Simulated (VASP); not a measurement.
Here is a VASP 6.6.1 calculation.

Contents of INCAR:

```
SYSTEM = BeTe
PREC = Accurate ; ENCUT = 600
EDIFF = 1E-6 ; ISMEAR = 0
SIGMA = 0.01 ; LREAL = .FALSE.
LASPH = .TRUE. ; NELM = 120
ALGO = Normal ; ISIF = 2
LWAVE = .FALSE. ; LCHARG = .FALSE.
GGA = PS ; NBANDS = 11
GGA_COMPAT = .FALSE.
```

KPOINTS

```
Automatic mesh
0
G
  4 4 4
  0 0 0
```

POSCAR

```
BeTe
1.0
    0.0000000000      2.8286236224      2.8286236224
    2.8286236224      0.0000000000      2.8286236224
    2.8286236224      2.8286236224      0.0000000000
Be Te
1 1
Direct
    0.0000000000      0.0000000000      0.0000000000
    0.2500000000      0.2500000000      0.2500000000
```

Potentials or basis: VASP PAW PBE potentials, release 64 (Be, Te).

The run is started by

```bash
$ cat potpaw_PBE.64/Be/POTCAR potpaw_PBE.64/Te/POTCAR > POTCAR
$ mpirun -np 1 vasp_std > vasp.out
```

Question: Estimate the band gap on the k mesh.

Answer: 1.87 eV, indirect (least direct gap 3.60 eV).

Question: Estimate the pressure.

Answer: -0.9 GPa.

Caveat: the k points lie up to 0.48 Å⁻¹ apart; the PAW data sets were made with another functional, which shifts forces and pressure a little; spin-orbit coupling is left out, which moves the levels of the heavy elements. A k mesh can miss the band edges.

Cost: the PBEsol single point behind this (2 atoms in its input) took 5.5 s of wall time on one MPI rank of AMD EPYC 7R13 (Zen 3). The host was shared with other jobs.
